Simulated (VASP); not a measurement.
# TiSi6Mo (Fm-3m) in VASP: a series of runs

TiSi6Mo is run at these levels: PBE; tasks: single point, relaxation of cell and atoms.

Everything below comes from runs of VASP 6.6.1. Logs are shortened: lines on timing, memory, paths and dates and some standing lists are left out, and cuts for length are marked.

### 1 The cell of the first run

It takes space group Fm-3m (No. 225, cubic). Conventional cell: a = 7.679 Å, b = 7.679 Å, c = 7.679 Å, α = 90.00°, β = 90.00°, γ = 90.00°. Ti (site symmetry m-3m) has 12 Si at 2.71 Å within 3.6 Å. Within 3.6 Å of Si (site symmetry mmm) lie 2 Ti at 2.71 Å and 8 Si at 2.71 Å and 2 Mo at 2.71 Å. Mo (site symmetry m-3m) has 12 Si at 2.71 Å within 3.6 Å.

The cell was generated, and may not be a known phase.

### 2 Single point, PBE

Contents of INCAR:

```
SYSTEM = TiSi6Mo
  PREC = Accurate
  ENCUT = 500
  EDIFF = 1E-6
  ISMEAR = 0
  SIGMA = 0.2
  LREAL = .False.
  LASPH = .True.
  NELM = 120
  ALGO = Normal
  ISIF = 2
  LWAVE = .False.
  LCHARG = .True.
  GGA = PE
  LELF = .True.
  LVHAR = .True.
  NBANDS = 35
  GGA_COMPAT = .False.
```

Contents of KPOINTS:

```
Automatic mesh
0
Gamma
  4 4 4
  0 0 0
```

Contents of POSCAR:

```
TiSi6Mo
1.0
    0.0000000000      3.8393031652      3.8393031652
    3.8393031652      0.0000000000      3.8393031652
    3.8393031652      3.8393031652      0.0000000000
Ti Si Mo
1 6 1
Direct
    0.0000000000      0.0000000000      0.0000000000
    0.5000000000      0.0000000000      0.0000000000
    0.0000000000      0.5000000000      0.5000000000
    0.0000000000      0.5000000000      0.0000000000
    0.5000000000      0.0000000000      0.5000000000
    0.0000000000      0.0000000000      0.5000000000
    0.5000000000      0.5000000000      0.0000000000
    0.5000000000      0.5000000000      0.5000000000
```

Potentials or basis: VASP PAW PBE potentials, release 64 (Ti_sv, Si, Mo_sv).

Launch:

```bash
> cat potpaw_PBE.64/Ti_sv/POTCAR potpaw_PBE.64/Si/POTCAR potpaw_PBE.64/Mo_sv/POTCAR > POTCAR
> mpirun -np 1 vasp_std > vasp.out
```

OUTCAR:

```text
SYSTEM = TiSi6Mo
   PREC = Accurate
   ENCUT = 500
   EDIFF = 1E-6
   ISMEAR = 0
   LREAL = .False.
   LASPH = .True.
   NELM = 120
   ISIF = 2
   GGA = PE

 ion  position               nearest neighbor table
   1  0.000  0.000  0.000-   2 2.71   4 2.71   6 2.71   3 2.71   5 2.71   6 2.71   3 2.71   4 2.71
                             7 2.71   2 2.71   5 2.71   7 2.71
   2  0.500  0.000  0.000-   1 2.71   5 2.71   7 2.71   5 2.71   6 2.71   8 2.71   4 2.71   7 2.71
                             8 2.71   1 2.71   4 2.71   6 2.71
   3  0.000  0.500  0.500-   4 2.71   6 2.71   8 2.71   1 2.71   4 2.71   7 2.71   1 2.71   5 2.71
                             6 2.71   5 2.71   7 2.71   8 2.71
   4  0.000  0.500  0.000-   1 2.71   3 2.71   7 2.71   3 2.71   6 2.71   8 2.71   1 2.71   2 2.71
                             6 2.71   2 2.71   7 2.71   8 2.71
   5  0.500  0.000  0.500-   2 2.71   6 2.71   8 2.71   1 2.71   2 2.71   7 2.71   3 2.71   7 2.71
                             8 2.71   1 2.71   3 2.71   6 2.71
   6  0.000  0.000  0.500-   1 2.71   3 2.71   5 2.71   1 2.71   2 2.71   4 2.71   3 2.71   4 2.71
                             8 2.71   2 2.71   5 2.71   8 2.71
   7  0.500  0.500  0.000-   2 2.71   4 2.71   8 2.71   3 2.71   5 2.71   8 2.71   1 2.71   2 2.71
                             5 2.71   1 2.71   3 2.71   4 2.71
   8  0.500  0.500  0.500-   3 2.71   5 2.71   7 2.71   2 2.71   4 2.71   7 2.71   2 2.71   5 2.71
                             6 2.71   3 2.71   4 2.71   6 2.71

  LATTYP: Found a face centered cubic cell.
 ALAT       =     7.6786063304

  Lattice vectors:

 A1 = (   0.0000000000,   3.8393031652,   3.8393031652)
 A2 = (   3.8393031652,   0.0000000000,   3.8393031652)
 A3 = (   3.8393031652,   3.8393031652,   0.0000000000)

Analysis of symmetry for initial positions (statically):
=====================================================================
 Subroutine PRICEL returns:
 Original cell was already a primitive cell.

 Routine SETGRP: Setting up the symmetry group for a
 face centered cubic supercell.

 Subroutine GETGRP returns: Found 48 space group operations
 (whereof 48 operations were pure point group operations)
 out of a pool of 48 trial point group operations.

The static configuration has the point symmetry O_h .

Analysis of symmetry for dynamics (positions and initial velocities):
=====================================================================
 Subroutine PRICEL returns:
 Original cell was already a primitive cell.

 Routine SETGRP: Setting up the symmetry group for a
 face centered cubic supercell.

 Subroutine GETGRP returns: Found 48 space group operations
 (whereof 48 operations were pure point group operations)
 out of a pool of 48 trial point group operations.

The dynamic configuration has the point symmetry O_h .

 Subroutine INISYM returns: Found 48 space group operations
 (whereof 48 operations are pure point group operations),
 and found     1 'primitive' translations

----------------------------------------------------------------------------------------

                                     Primitive cell

  volume of cell :     113.1846

  direct lattice vectors                    reciprocal lattice vectors
     0.000000000  3.839303165  3.839303165    -0.130231966  0.130231966  0.130231966
     3.839303165  0.000000000  3.839303165     0.130231966 -0.130231966  0.130231966
     3.839303165  3.839303165  0.000000000     0.130231966  0.130231966 -0.130231966

  length of vectors
     5.429594606  5.429594606  5.429594606     0.225568382  0.225568382  0.225568382

  position of ions in fractional coordinates (direct lattice)
     0.000000000  0.000000000  0.000000000
     0.500000000  0.000000000  0.000000000
     0.000000000  0.500000000  0.500000000
     0.000000000  0.500000000  0.000000000
     0.500000000  0.000000000  0.500000000
     0.000000000  0.000000000  0.500000000
     0.500000000  0.500000000  0.000000000
     0.500000000  0.500000000  0.500000000

  ion indices of the primitive-cell ions
   primitive index   ion index
                 1           1
                 2           2
                 3           3
                 4           4
                 5           5
                 6           6
                 7           7
                 8           8

----------------------------------------------------------------------------------------

 KPOINTS: Automatic mesh

Automatic generation of k-mesh.
 Grid dimensions read from file:
 generate k-points for:    4    4    4

 Generating k-lattice:

  Cartesian coordinates                     Fractional coordinates (reciprocal lattice)
    -0.032557992  0.032557992  0.032557992     0.250000000  0.000000000  0.000000000
     0.032557992 -0.032557992  0.032557992     0.000000000  0.250000000  0.000000000
     0.032557992  0.032557992 -0.032557992     0.000000000  0.000000000  0.250000000

  Length of vectors
     0.056392096  0.056392096  0.056392096

  Shift w.r.t. Gamma in fractional coordinates (k-lattice)
     0.000000000  0.000000000  0.000000000

 Subroutine IBZKPT returns following result:
 ===========================================

 Found      8 irreducible k-points:

 Following reciprocal coordinates:
            Coordinates               Weight
  0.000000  0.000000  0.000000      1.000000
  0.250000  0.000000  0.000000      8.000000
  0.500000  0.000000  0.000000      4.000000
  0.250000  0.250000  0.000000      6.000000
  0.500000  0.250000  0.000000     24.000000
 -0.250000  0.250000  0.000000     12.000000
  0.500000  0.500000  0.000000      3.000000
 -0.250000  0.500000  0.250000      6.000000
   k-points           NKPTS =      8   k-points in BZ     NKDIM =      8   number of bands    NBANDS=     35
   number of dos      NEDOS =    301   number of ions     NIONS =      8
   total plane-waves  NPLWV =  64000
   dimension x,y,z NGX =    40 NGY =   40 NGZ =   40
   dimension x,y,z NGXF=    80 NGYF=   80 NGZF=   80
   ions per type =               1   6   1
   NGX,Y,Z   is equivalent  to a cutoff of  12.25, 12.25, 12.25 a.u.
   NGXF,Y,Z  is equivalent  to a cutoff of  24.49, 24.49, 24.49 a.u.
 SYSTEM =  TiSi6Mo
   PREC   = accura    normal or accurate (medium, high low for compatibility)
   ISTART =      0    job   : 0-new  1-cont  2-samecut
   ICHARG =      2    charge: 1-file 2-atom 10-const
   ISPIN  =      1    spin polarized calculation?
   LNONCOLLINEAR =      F non collinear calculations
   LSORBIT =      F    spin-orbit coupling
   LASPH  =      T    aspherical Exc in radial PAW
   ENCUT  =  500.0 eV  36.75 Ry    6.06 a.u.   9.90  9.90  9.90*2*pi/ulx,y,z
   NELM   =    120;   NELMIN=  2; NELMDL= -5     # of ELM steps
   EDIFF  = 0.1E-05   stopping-criterion for ELM
   LREAL  =      F    real-space projection
   EDIFFG = 0.1E-04   stopping-criterion for IOM
   NSW    =      0    number of steps for IOM
   IBRION =     -1    ionic relax: 0-MD 1-quasi-New 2-CG
   NFREE  =      0    steps in history (QN), initial steepest desc. (CG)
   ISIF   =      2    stress and relaxation
   ISYM   =      2    0-nonsym 1-usesym 2-fastsym
   POTIM  = 0.5000    time-step for ionic-motion
   TEBEG  =    0.0;   TEEND  =   0.0 temperature during run
   PSTRESS=    0.0 pullay stress
   NELECT =      50.0000    total number of electrons
   NUPDOWN=      -1.0000    fix difference up-down
   EMIN   =  10.00;   EMAX   =-10.00  energy-range for DOS
   EFERMI =   0.00;   METHOD = LEGACY
   ISMEAR =     0;   SIGMA  =   0.20  broadening in eV -4-tet -1-fermi 0-gaus
   EFERMI_NEDOS =   21; number of points for ismear=-14 and -15
   IALGO  =     38    algorithm
   IMIX   =      4    mixing-type and parameters
     AMIX     =   0.40;   BMIX     =  1.00
     AMIX_MAG =   1.60;   BMIX_MAG =  1.00
  volume/ion in A,a.u.               =      14.15        95.48
  Fermi-wavevector in a.u.,A,eV,Ry     =   1.246816  2.356141 21.150945  1.554551
  Thomas-Fermi vector in A             =   2.380976
   LORBIT       =      0    0 simple, 1 ext, 2 COOP (PROOUT), +10 PAW based schemes
   GGA     = PE    functional components
   LHFCALC =     F    Hartree Fock is set to
   AEXX    =    0.0000 exact exchange contribution
   IVDW    =     0    specifies the selected vdW correction
   LEPSILON=     F    determine dielectric tensor
   LRPA    =     F    only Hartree local field effects (RPA)
 non-spin polarized calculation
 Gauss-broadening in eV      SIGMA  =   0.20
  energy-cutoff  :      500.00
  volume of cell :      113.18
 maximum number of plane-waves:      2884
   NGX = 19   NGY = 19   NGZ = 19

 number of electron      49.9999995 magnetization

 Free energy of the ion-electron system (eV)
  ---------------------------------------------------
  ext. energy  EPLUGINS =         0.00000000
  ---------------------------------------------------
  free energy    TOTEN  =       -50.10468646 eV

  energy without entropy =      -49.94132456  energy(sigma->0) =      -50.02300551

 E-fermi :  11.3429     XC(G=0): -11.7680

 val. band max:       11.3354435484   @ k =  -0.2500   0.5000   0.2500
 cond. band min:      11.3616791600   @ k =   0.5000   0.0000   0.0000
 fundamental gap:      0.0262356117
 Fermi energy:        11.3428846164

 k-point     1 :       0.0000    0.0000    0.0000
  band No.  band energies     occupation
      1     -49.8470      2.00000
      2     -45.9940      2.00000
      3     -24.0120      2.00000
      4     -24.0120      2.00000
      5     -24.0120      2.00000
      6     -22.3127      2.00000
[... 27 lines left out ...]
     34      14.0379      0.00000
     35      14.0379      0.00000

 k-point     2 :       0.2500    0.0000    0.0000
  band No.  band energies     occupation
      1     -49.8470      2.00000
      2     -45.9940      2.00000
      3     -24.0131      2.00000
      4     -24.0122      2.00000
      5     -24.0122      2.00000
      6     -22.3137      2.00000
[... 27 lines left out ...]
     34      14.3489      0.00000
     35      14.4399      0.00000
[... 188 lines left out ...]
     34      14.0368      0.00000
     35      14.0625      0.00000

 k-point     8 :      -0.2500    0.5000    0.2500
  band No.  band energies     occupation
      1     -49.8470      2.00000
      2     -45.9939      2.00000
      3     -24.0137      2.00000
      4     -24.0137      2.00000
      5     -24.0129      2.00000
      6     -22.3139      2.00000
[... 27 lines left out ...]
     34      14.6351      0.00000
     35      14.6351      0.00000

------------------------ aborting loop because EDIFF is reached ----------------------------------------

  FORCE on cell =-STRESS in cart. coord.  units (eV):
  Direction    XX          YY          ZZ          XY          YZ          ZX
  --------------------------------------------------------------------------------------
  -------------------------------------------------------------------------------------
  Total       -0.1456438     -0.1456438     -0.1456438      0.0000000     -0.0000000      0.0000000
  in kB       -2.0616524     -2.0616524     -2.0616524      0.0000000     -0.0000000      0.0000000
  external PRESSURE =      -2.0616524 kB  Pullay stress =       0.0000000 kB

 VOLUME and BASIS-vectors are now :
 -----------------------------------------------------------------------------
  energy-cutoff  :      500.00
  volume of cell :      113.18
      direct lattice vectors                 reciprocal lattice vectors
     0.000000000  3.839303165  3.839303165    -0.130231966  0.130231966  0.130231966
     3.839303165  0.000000000  3.839303165     0.130231966 -0.130231966  0.130231966
     3.839303165  3.839303165  0.000000000     0.130231966  0.130231966 -0.130231966

 POSITION                                       TOTAL-FORCE (eV/Angst)
 -----------------------------------------------------------------------------------
      0.00000      0.00000      0.00000         0.000000      0.000000     -0.000000
      0.00000      1.91965      1.91965         0.000000      0.000000      0.000000
      3.83930      1.91965      1.91965         0.000000      0.000000     -0.000000
      1.91965      0.00000      1.91965         0.000000      0.000000     -0.000000
      1.91965      3.83930      1.91965         0.000000      0.000000     -0.000000
      1.91965      1.91965      0.00000         0.000000      0.000000     -0.000000
      1.91965      1.91965      3.83930         0.000000      0.000000     -0.000000
      3.83930      3.83930      3.83930        -0.000000     -0.000000      0.000000
 -----------------------------------------------------------------------------------
    total drift:                                0.000000     -0.000000      0.000000

  FREE ENERGIE OF THE ION-ELECTRON SYSTEM (eV)
  ---------------------------------------------------
  free  energy   TOTEN  =       -50.1046864558 eV

  energy  without entropy=      -49.9413245561  energy(sigma->0) =      -50.02300551
```

Run time: 47 s. Hardware: 1 thread of Intel Xeon (Emerald Rapids), shared host; peak memory 0.25 GiB.

Results:

* Free energy: -50.1047 eV
* Pressure: -0.2 GPa
* Band gap on the k mesh: zero (bands 25 and 26 overlap by 0.86 eV)

### 3 Relaxation of cell and atoms, PBE

This run uses another cell than the first one, of 14.94 Å³/atom.

Contents of INCAR:

```
SYSTEM = TiSi6Mo
  ALGO = Normal
  EDIFF = 1E-7
  EDIFFG = -0.08
  ENCUT = 500
  GGA = PE
  GGA_COMPAT = .FALSE.
  IBRION = 2
  ISIF = 3
  ISMEAR = 0
  LASPH = .TRUE.
  LCHARG = .FALSE.
  LREAL = .FALSE.
  LWAVE = .FALSE.
  NELM = 120
  NELMIN = 4
  NSW = 36
  PREC = Accurate
  SIGMA = 0.2
```

Contents of KPOINTS:

```
k-points
0
G
  4 4 4
  0 0 0
```

Changes to POSCAR since step 2:

```diff
@@ -2,5 +2,5 @@
 1.0
-    0.0000000000      3.8393031652      3.8393031652
-    3.8393031652      0.0000000000      3.8393031652
-    3.8393031652      3.8393031652      0.0000000000
+    0.0000000000      3.9098376400      3.9098376400
+    3.9098376400      0.0000000000      3.9098376400
+    3.9098376400      3.9098376400      0.0000000000
 Ti Si Mo
```

Potentials or basis: VASP PAW PBE potentials, release 64 (Ti_sv, Si, Mo_sv).

Launch:

```bash
> cat potpaw_PBE.64/Ti_sv/POTCAR potpaw_PBE.64/Si/POTCAR potpaw_PBE.64/Mo_sv/POTCAR > POTCAR
> mpirun -np 1 vasp_std > vasp.out
```

Wall time 2.7 min (1 thread of Intel Xeon 8481C, shared host); peak memory 0.26 GiB.

Results (log left out):

| Quantity | Value |
| --- | --- |
| Free energy | -50.1062 eV |
| Relaxed volume | 14.13 Å³/atom |
| Relaxed cell | a = 5.427 Å, b = 5.427 Å, c = 5.427 Å, α = 60.00°, β = 60.00°, γ = 60.00° |
| Space group after relaxing (to 0.1 Å) | Fm-3m (No. 225) |
| Energy gained by relaxing | 18.1 meV/atom |
| Ionic steps | 3 |
| Pressure after relaxing | 0.0 GPa |
| Band gap on the k mesh | zero (bands 25 and 26 overlap by 0.86 eV) |

Step by step:
| step | energy change (eV) | largest force (eV/Å) | pressure (GPa) | volume (Å³) |
| --- | --- | --- | --- | --- |
| 1 | 0.0000 | 0.0000 | -6.74 | 119.54 |
| 2 | -0.0803 | 0.0000 | 5.29 | 108.99 |
| 3 | -0.1446 | 0.0000 | -0.02 | 113.02 |

Final structure:
```yaml
crystal:
  lattice:
    - [0.00000, 3.83743, 3.83743]
    - [3.83743, 0.00000, 3.83743]
    - [3.83743, 3.83743, 0.00000]
  atoms:
    - { symbol: Ti, position: [0.00000, 0.00000, 0.00000] }
    - { symbol: Si, position: [0.50000, 0.00000, 0.00000] }
    - { symbol: Si, position: [0.00000, 0.50000, 0.50000] }
    - { symbol: Si, position: [0.00000, 0.50000, 0.00000] }
    - { symbol: Si, position: [0.50000, 0.00000, 0.50000] }
    - { symbol: Si, position: [0.00000, 0.00000, 0.50000] }
    - { symbol: Si, position: [0.50000, 0.50000, 0.00000] }
    - { symbol: Mo, position: [0.50000, 0.50000, 0.50000] }
```

Levels at points of the mesh, in eV from the Fermi level:
```csv
k point,band 21,band 22,band 23,band 24,band 25,band 26,band 27,band 28,band 29,band 30
"(0.00, 0.00, 0.00)",-4.55,-1.07,-1.07,-1.07,-0.32,-0.10,0.37,0.37,1.93,1.93
"(0.50, 0.00, 0.00)",-1.73,-1.31,-0.72,-0.72,-0.03,-0.03,0.02,0.54,1.28,1.28
"(0.50, 0.50, 0.00)",-1.41,-1.26,-1.25,-1.25,-0.53,-0.49,-0.45,0.27,0.38,1.05
```

### 4 Relaxation of cell and atoms, PBE

This run uses another cell than the first one, of 15.18 Å³/atom.

Contents of INCAR:

```
  PREC = Accurate
  ENCUT = 500
  EDIFF = 1E-7
  ISMEAR = 0
  SIGMA = 0.2
  LREAL = False
  LASPH = True
  NELM = 120
  ALGO = Normal
  ISIF = 3
  LWAVE = False
  LCHARG = False
  GGA = PE
  IBRION = 2
  NSW = 36
  EDIFFG = -0.08
  GGA_COMPAT = False
  NELMIN = 4
```

Contents of KPOINTS:

```
regular mesh
0
Gamma
  4 4 4
```

Contents of POSCAR:

```
TiSi6Mo
1.0
    0.0000000000      3.9308573500      3.9308573500
    3.9308573500      0.0000000000      3.9308573500
    3.9308573500      3.9308573500      0.0000000000
Ti Si Mo
1 6 1
Direct
    0.5000000000      0.5000000000      0.5000000000
    0.5000000000      0.0000000000      0.0000000000
    0.0000000000      0.5000000000      0.5000000000
    0.0000000000      0.5000000000      0.0000000000
    0.5000000000      0.0000000000      0.5000000000
    0.0000000000      0.0000000000      0.5000000000
    0.5000000000      0.5000000000      0.0000000000
    0.0000000000      0.0000000000      0.0000000000
```

Launch:

```bash
> cat potpaw_PBE.64/Ti_sv/POTCAR potpaw_PBE.64/Si/POTCAR potpaw_PBE.64/Mo_sv/POTCAR > POTCAR
> mpirun -np 1 vasp_std > vasp.out
```

Run time: 2.4 min. Hardware: 1 thread of Intel Xeon 8481C, shared host; peak memory 0.28 GiB.

It converged, with:

- Free energy: -50.1065 eV
- Relaxed volume: 14.13 Å³/atom
- Relaxed cell: a = 5.427 Å, b = 5.427 Å, c = 5.427 Å, α = 60.00°, β = 60.00°, γ = 60.00°
- Space group after relaxing (to 0.1 Å): Fm-3m (No. 225)
- Energy gained by relaxing: 29.5 meV/atom
- Ionic steps: 3
- Pressure after relaxing: 0.0 GPa
- Band gap on the k mesh: zero (bands 25 and 26 overlap by 0.86 eV)

Step by step:
```csv
step,energy change (eV),largest force (eV/Å),pressure (GPa),volume (Å³)
1,0.0000,0.0000,-8.37,121.48
2,-0.1375,0.0000,6.65,108.06
3,-0.2361,0.0000,-0.03,113.03
```

Final structure:
```
Ti Si Mo
1.0
     0.00000    3.83750    3.83750
     3.83750    0.00000    3.83750
     3.83750    3.83750    0.00000
Ti Si Mo
1 6 1
Direct
  0.50000 0.50000 0.50000
  0.50000 0.00000 0.00000
  0.00000 0.50000 0.50000
  0.00000 0.50000 0.00000
  0.50000 0.00000 0.50000
  0.00000 0.00000 0.50000
  0.50000 0.50000 0.00000
  0.00000 0.00000 0.00000
```

Levels at points of the mesh, in eV from the Fermi level:
```tsv
k point	band 22	band 23	band 24	band 25	band 26	band 27	band 28	band 29
(0.00, 0.00, 0.00)	-1.07	-1.07	-1.07	-0.32	-0.10	0.37	0.37	1.93
(0.50, 0.00, 0.00)	-1.31	-0.72	-0.72	-0.03	-0.03	0.02	0.54	1.28
(0.50, 0.50, 0.00)	-1.26	-1.25	-1.25	-0.53	-0.49	-0.45	0.27	0.38
```

[end of part 1 of 2]

The gap in the log of VASP goes by the Fermi energy; the results here count the filled bands.